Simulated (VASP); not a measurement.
# SiC in VASP: single point with LDA

Aim: the single point of SiC with LDA.

Program: VASP 6.6.1. These are calculated values, not measurements. Logs are shortened: lines on timing, memory, paths and dates and some standing lists are left out, and cuts for length are marked.

### 1 The cell of the first run

The cell holds a slab with vacuum, 8 atoms: a = 6.190 Å, b = 6.190 Å, c = 20.900 Å, α = 90.00°, β = 90.00°, γ = 120.00°.

### 2 Single point, LDA

The input, INCAR:

```
ALGO = Normal
DIPOL = 0.5 0.5 0.645
EDIFF = 1E-6
ENCUT = 520
GGA = CA
GGA_COMPAT = False
IDIPOL = 3
ISIF = 2
ISMEAR = 0
LASPH = True
LCHARG = True
LDIPOL = True
LELF = True
LREAL = False
LVACPOTAV = True
LVHAR = True
LWAVE = False
NBANDS = 26
NELM = 120
NELMDL = -8
PREC = Accurate
SIGMA = 0.04
```

The input, KPOINTS:

```
k-points
0
Gamma
  6 6 1
```

The input, POSCAR:

```
SiC
1.0
    0.0000000281      6.1897165660      0.0000000000
   -5.3604518025     -3.0948582586      0.0000000000
    0.0000000000      0.0000000000     20.9000000000
Si C
4 4
Direct
    0.1666666667      0.3333333333      0.6445784670
    0.1646468225      0.8314630966      0.6445418058
    0.6653637006      0.3327483153      0.6456692357
    0.6648167199      0.8334782901      0.6445764250
    0.3320368538      0.1648116491      0.6460852409
    0.3320542047      0.6661013705      0.6458649572
    0.8333175699      0.1673766170      0.6461184695
    0.8307511455      0.6660659110      0.6460901764
```

Potentials or basis: VASP PAW LDA potentials, release 64 (Si, C).

Command:

```sh
$ cat potpaw_LDA.64/Si/POTCAR potpaw_LDA.64/C/POTCAR > POTCAR
$ mpirun -np 1 vasp_std > vasp.out
```

OUTCAR:

```text
EDIFF = 1E-6
   ENCUT = 520
   GGA = CA
   ISIF = 2
   ISMEAR = 0
   LASPH = True
   LREAL = False
   NELM = 120
   NELMDL = -8
   PREC = Accurate

 ion  position               nearest neighbor table
   1  0.167  0.333  0.645-   6 1.78   7 1.79   5 1.79   3 3.09   2 3.09   4 3.09   4 3.10   2 3.10
                             3 3.10
   2  0.165  0.831  0.645-   6 1.78   5 1.79   8 1.79   3 3.09   1 3.09   4 3.09   4 3.10   1 3.10
                             3 3.10
   3  0.665  0.333  0.646-   8 1.79   7 1.79   5 1.79   1 3.09   4 3.09   2 3.09   2 3.10   4 3.10
                             1 3.10
   4  0.665  0.833  0.645-   6 1.78   8 1.79   7 1.79   3 3.09   1 3.09   2 3.09   2 3.10   1 3.10
                             3 3.10
   5  0.332  0.165  0.646-   3 1.79   2 1.79   1 1.79
   6  0.332  0.666  0.646-   4 1.78   1 1.78   2 1.78
   7  0.833  0.167  0.646-   3 1.79   1 1.79   4 1.79
   8  0.831  0.666  0.646-   3 1.79   4 1.79   2 1.79

  LATTYP: Found a hexagonal cell.
 ALAT       =     6.1897165660
 C/A-ratio  =     3.3765681800

  Lattice vectors:

 A1 = (   0.0000000281,   6.1897165660,   0.0000000000)
 A2 = (  -5.3604518025,  -3.0948582586,   0.0000000000)
 A3 = (   0.0000000000,   0.0000000000,  20.9000000000)

Analysis of symmetry for initial positions (statically):
=====================================================================
 Subroutine PRICEL returns:
 Original cell was already a primitive cell.

 Routine SETGRP: Setting up the symmetry group for a
 hexagonal supercell.

 Subroutine GETGRP returns: Found  1 space group operations
 (whereof  1 operations were pure point group operations)
 out of a pool of 24 trial point group operations.

The static configuration has the point symmetry C_1 .

Analysis of symmetry for dynamics (positions and initial velocities):
=====================================================================
 Subroutine PRICEL returns:
 Original cell was already a primitive cell.

 Routine SETGRP: Setting up the symmetry group for a
 hexagonal supercell.

 Subroutine GETGRP returns: Found  1 space group operations
 (whereof  1 operations were pure point group operations)
 out of a pool of 24 trial point group operations.

The dynamic configuration has the point symmetry C_1 .

 Subroutine INISYM returns: Found  1 space group operations
 (whereof  1 operations are pure point group operations),
 and found     1 'primitive' translations

----------------------------------------------------------------------------------------

                                     Primitive cell

  volume of cell :     693.4553

  direct lattice vectors                    reciprocal lattice vectors
     0.000000028  6.189716566  0.000000000    -0.093275719  0.161558287  0.000000000
    -5.360451803 -3.094858259  0.000000000    -0.186551440  0.000000001  0.000000000
     0.000000000  0.000000000 20.900000000     0.000000000  0.000000000  0.047846890

  length of vectors
     6.189716566  6.189716566 20.900000000     0.186551440  0.186551440  0.047846890

  position of ions in fractional coordinates (direct lattice)
     0.166666667  0.333333333  0.644578467
     0.164646823  0.831463097  0.644541806
     0.665363701  0.332748315  0.645669236
     0.664816720  0.833478290  0.644576425
     0.332036854  0.164811649  0.646085241
     0.332054205  0.666101371  0.645864957
     0.833317570  0.167376617  0.646118470
     0.830751146  0.666065911  0.646090176

  ion indices of the primitive-cell ions
   primitive index   ion index
                 1           1
                 2           2
                 3           3
                 4           4
                 5           5
                 6           6
                 7           7
                 8           8

----------------------------------------------------------------------------------------

 KPOINTS: k-points

Automatic generation of k-mesh.
 Grid dimensions read from file:
 generate k-points for:    6    6    1

 Generating k-lattice:

  Cartesian coordinates                     Fractional coordinates (reciprocal lattice)
    -0.015545953  0.026926381  0.000000000     0.166666667  0.000000000  0.000000000
    -0.031091907  0.000000000  0.000000000     0.000000000  0.166666667  0.000000000
     0.000000000  0.000000000  0.047846890     0.000000000  0.000000000  1.000000000

  Length of vectors
     0.031091907  0.031091907  0.047846890

  Shift w.r.t. Gamma in fractional coordinates (k-lattice)
     0.000000000  0.000000000  0.000000000

 Subroutine IBZKPT returns following result:
 ===========================================

 Found     20 irreducible k-points:

 Following reciprocal coordinates:
            Coordinates               Weight
  0.000000  0.000000  0.000000      1.000000
  0.166667 -0.000000  0.000000      2.000000
  0.000000  0.166667  0.000000      2.000000
 -0.166667  0.166667  0.000000      2.000000
  0.333333 -0.000000  0.000000      2.000000
  0.000000  0.333333  0.000000      2.000000
[... 12 lines left out ...]
  0.500000 -0.166667  0.000000      2.000000
  0.333333  0.333333  0.000000      2.000000
   k-points           NKPTS =     20   k-points in BZ     NKDIM =     20   number of bands    NBANDS=     26
   number of dos      NEDOS =    301   number of ions     NIONS =      8
   total plane-waves  NPLWV = 368640
   dimension x,y,z NGX =    48 NGY =   48 NGZ =  160
   dimension x,y,z NGXF=    96 NGYF=   96 NGZF=  320
   ions per type =               4   4
   NGX,Y,Z   is equivalent  to a cutoff of  12.89, 12.89, 12.73 a.u.
   NGXF,Y,Z  is equivalent  to a cutoff of  25.78, 25.78, 25.45 a.u.
 SYSTEM =  unknown system
   PREC   = accura    normal or accurate (medium, high low for compatibility)
   ISTART =      0    job   : 0-new  1-cont  2-samecut
   ICHARG =      2    charge: 1-file 2-atom 10-const
   ISPIN  =      1    spin polarized calculation?
   LNONCOLLINEAR =      F non collinear calculations
   LSORBIT =      F    spin-orbit coupling
   LASPH  =      T    aspherical Exc in radial PAW
   ENCUT  =  520.0 eV  38.22 Ry    6.18 a.u.  11.51 11.51 38.86*2*pi/ulx,y,z
   NELM   =    120;   NELMIN=  2; NELMDL= -8     # of ELM steps
   EDIFF  = 0.1E-05   stopping-criterion for ELM
   LREAL  =      F    real-space projection
   EDIFFG = 0.1E-04   stopping-criterion for IOM
   NSW    =      0    number of steps for IOM
   IBRION =     -1    ionic relax: 0-MD 1-quasi-New 2-CG
   NFREE  =      0    steps in history (QN), initial steepest desc. (CG)
   ISIF   =      2    stress and relaxation
   ISYM   =      2    0-nonsym 1-usesym 2-fastsym
   POTIM  = 0.5000    time-step for ionic-motion
   TEBEG  =    0.0;   TEEND  =   0.0 temperature during run
   PSTRESS=    0.0 pullay stress
   NELECT =      32.0000    total number of electrons
   NUPDOWN=      -1.0000    fix difference up-down
   EMIN   =  10.00;   EMAX   =-10.00  energy-range for DOS
   EFERMI =   0.00;   METHOD = LEGACY
   ISMEAR =     0;   SIGMA  =   0.04  broadening in eV -4-tet -1-fermi 0-gaus
   EFERMI_NEDOS =   21; number of points for ismear=-14 and -15
   IALGO  =     38    algorithm
   IMIX   =      4    mixing-type and parameters
     AMIX     =   0.40;   BMIX     =  1.00
     AMIX_MAG =   1.60;   BMIX_MAG =  1.00
  volume/ion in A,a.u.               =      86.68       584.96
  Fermi-wavevector in a.u.,A,eV,Ry     =   0.587199  1.109645  4.691326  0.344803
  Thomas-Fermi vector in A             =   1.633979
   LORBIT       =      0    0 simple, 1 ext, 2 COOP (PROOUT), +10 PAW based schemes
   GGA     = CA    functional components
   LHFCALC =     F    Hartree Fock is set to
   AEXX    =    0.0000 exact exchange contribution
   IVDW    =     0    specifies the selected vdW correction
   LEPSILON=     F    determine dielectric tensor
   LRPA    =     F    only Hartree local field effects (RPA)
 non-spin polarized calculation
 Gauss-broadening in eV      SIGMA  =   0.04
  energy-cutoff  :      520.00
  volume of cell :      693.46
 maximum number of plane-waves:     18737
 NGX is ok and might be reduce to    48
   NGX = 23   NGY = 23   NGZ = 77

 dipolmoment           0.000000      0.000000     -0.000004 electrons x Angstroem

 number of electron      32.0000001 magnetization

 dipolmoment           0.000000      0.000000      0.024158 electrons x Angstroem

 Free energy of the ion-electron system (eV)
  ---------------------------------------------------
  ext. energy  EPLUGINS =         0.00000000
  ---------------------------------------------------
  free energy    TOTEN  =       -61.34567139 eV

  energy without entropy =      -61.34567139  energy(sigma->0) =      -61.34567139

 E-fermi :  -3.4998     XC(G=0):  -2.1336

 val. band max:       -3.6750253206   @ k =   0.3333   0.3333   0.0000
 cond. band min:      -1.2229313963   @ k =   0.0000   0.0000   0.0000
 fundamental gap:      2.4520939243
 Fermi energy:        -3.4997912951

 k-point     1 :       0.0000    0.0000    0.0000
  band No.  band energies     occupation
      1     -17.2489      2.00000
      2     -14.2686      2.00000
      3     -14.2334      2.00000
      4     -14.2332      2.00000
      5     -11.5734      2.00000
      6     -11.5732      2.00000
[... 18 lines left out ...]
     25       1.6448      0.00000
     26       2.3109      0.00000

 k-point     2 :       0.1667   -0.0000    0.0000
  band No.  band energies     occupation
      1     -17.1343      2.00000
      2     -14.7039      2.00000
      3     -14.3249      2.00000
      4     -14.3030      2.00000
      5     -11.3313      2.00000
      6     -11.3143      2.00000
[... 18 lines left out ...]
     25       1.7940      0.00000
[... 492 lines left out ...]
     25       2.3846      0.00000
     26       2.7508      0.00000

 k-point    20 :       0.3333    0.3333    0.0000
  band No.  band energies     occupation
      1     -15.9390      2.00000
      2     -15.9121      2.00000
      3     -15.9031      2.00000
      4     -13.6341      2.00000
      5     -10.9358      2.00000
      6      -9.3642      2.00000
[... 18 lines left out ...]
     25       2.7429      0.00000
     26       2.7458      0.00000

------------------------ aborting loop because EDIFF is reached ----------------------------------------

  FORCE on cell =-STRESS in cart. coord.  units (eV):
  Direction    XX          YY          ZZ          XY          YZ          ZX
  --------------------------------------------------------------------------------------
  -------------------------------------------------------------------------------------
  Total       -4.2968125     -4.2967925     -0.0467389      0.0001993      0.0000422      0.0001496
  in kB       -9.9274690     -9.9274229     -0.1079867      0.0004605      0.0000976      0.0003456
  external PRESSURE =      -6.6542928 kB  Pullay stress =       0.0000000 kB

 VOLUME and BASIS-vectors are now :
 -----------------------------------------------------------------------------
  energy-cutoff  :      520.00
  volume of cell :      693.46
      direct lattice vectors                 reciprocal lattice vectors
     0.000000028  6.189716566  0.000000000    -0.093275719  0.161558287  0.000000000
    -5.360451803 -3.094858259  0.000000000    -0.186551440  0.000000001  0.000000000
     0.000000000  0.000000000 20.900000000     0.000000000  0.000000000  0.047846890

 POSITION                                       TOTAL-FORCE (eV/Angst)
 -----------------------------------------------------------------------------------
     -1.78682      0.00000     13.47169         0.139101      0.011219      0.198868
     -4.45702     -1.55414     13.47092        -0.059363     -0.125809      0.203814
     -1.78368      3.08860     13.49449         0.000786      0.000263      0.028274
     -4.46782      1.53553     13.47165        -0.080462      0.114271      0.199391
     -0.88346      1.54515     13.50318        -0.073037     -0.063762     -0.151515
     -3.57060     -0.00617     13.49858         0.000589     -0.001085     -0.174416
     -0.89721      4.63999     13.50388         0.092922     -0.031060     -0.152448
     -3.57041      3.08073     13.50328        -0.020537      0.095963     -0.151968
 -----------------------------------------------------------------------------------
    total drift:                               -0.000063      0.000138     -0.000102

  FREE ENERGIE OF THE ION-ELECTRON SYSTEM (eV)
  ---------------------------------------------------
  free  energy   TOTEN  =       -61.3456713871 eV

  energy  without entropy=      -61.3456713871  energy(sigma->0) =      -61.34567139

 vacuum level on the upper side and lower side of the slab         1.675         1.544
```

Run time: 8.5 min. Hardware: 1 thread of Oxide Virtual Turin-like, shared host; peak memory 0.67 GiB.

Results:

| Quantity | Value |
| --- | --- |
| Free energy | -61.3457 eV |
| Largest force | 0.247 eV/Å |
| Band gap on the k mesh | 2.45 eV |

Forces in eV/Å, atoms in the order of the input:
```
Si   0.139  0.011  0.199
Si  -0.059 -0.126  0.204
Si   0.001  0.000  0.028
Si  -0.080  0.114  0.199
C   -0.073 -0.064 -0.152
C    0.001 -0.001 -0.174
C    0.093 -0.031 -0.152
C   -0.021  0.096 -0.152
```

Levels at points of the mesh, in eV from the valence-band top:
| k point | band 12 | band 13 | band 14 | band 15 | band 16 | band 17 | band 18 | band 19 | band 20 | band 21 |
| --- | --- | --- | --- | --- | --- | --- | --- | --- | --- | --- |
| (0.00, 0.00, 0.00) | -1.33 | -1.33 | -0.73 | -0.70 | -0.70 | 2.45 | 2.45 | 2.47 | 3.07 | 3.77 |
| (0.50, 0.00, 0.00) | -2.73 | -2.22 | -2.19 | -0.92 | -0.90 | 3.33 | 3.36 | 4.10 | 4.12 | 5.44 |
| (0.00, 0.50, 0.00) | -2.73 | -2.22 | -2.19 | -0.92 | -0.90 | 3.33 | 3.35 | 4.10 | 4.12 | 5.44 |
| (0.50, 0.50, 0.00) | -2.73 | -2.22 | -2.19 | -0.92 | -0.90 | 3.33 | 3.35 | 4.10 | 4.12 | 5.44 |
